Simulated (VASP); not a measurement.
Set up this calculation in VASP 6.6.1, as the native input.

```
Task                   : single point
Functional             : PBEsol
Potentials or basis    : VASP PAW PBE potentials, release 64 (Al, Ni)
Cutoff                 : 520 eV
k mesh                 : 20 × 20 × 20
Occupations            : gaussian, width 0.15 eV
Spin                   : no spin polarisation
Dipole correction      : no
Further INCAR settings : ALGO = Fast; EDIFF = 1e-06; NBANDS = 14
```

The structure of AlNi lies in POSCAR:

```
AlNi
1.0
    2.0213280871     -2.0213497883      0.0000000000
    2.0213280871      2.0213497883      0.0000000000
    0.0000000000      0.0000000000      2.8694088109
Al Ni
1 1
Direct
   -0.0000001878     -0.0349820986     -0.0697007688
    0.5000000000      0.5000000000      0.5000000000
```

This cell differs from its parent crystal: atom 1 (Al) moved by (-0.100, -0.200) A along [1 1 0] and z.

The input as run:

INCAR

```
SYSTEM = AlNi
  PREC = Accurate
  ENCUT = 520
  EDIFF = 1E-6
  ISMEAR = 0
  SIGMA = 0.15
  LREAL = .FALSE.
  LASPH = .TRUE.
  NELM = 80
  ALGO = Fast
  ISIF = 2
  LWAVE = .FALSE.
  LCHARG = .FALSE.
  GGA = PS
  NBANDS = 14
```

KPOINTS

```
regular mesh
0
G
  20 20 20
  0 0 0
```

Potentials or basis: VASP PAW PBE potentials, release 64 (Al, Ni).

Run with:

```console
$ cat potpaw_PBE.64/Al/POTCAR potpaw_PBE.64/Ni/POTCAR > POTCAR
$ mpirun -np 1 vasp_std > vasp.out
```

It gave:

* Pressure: 3.8 GPa
* Largest force: 1.475 eV/Å
* Band gap on the k mesh: zero (an odd number of electrons rules out a gap without spin polarisation)

Caveat: the cell differs from its parent crystal (atom 1 (Al) moved by (-0.100, -0.200) A along [1 1 0] and z); the cell stands under pressure; the PAW data sets were made with another functional, which shifts forces and pressure a little.

Wall time 7.5 min on 1 thread of Intel(R) Xeon(R) 6975P-C (Granite Rapids) (shared host), peak memory 1.4 GiB.
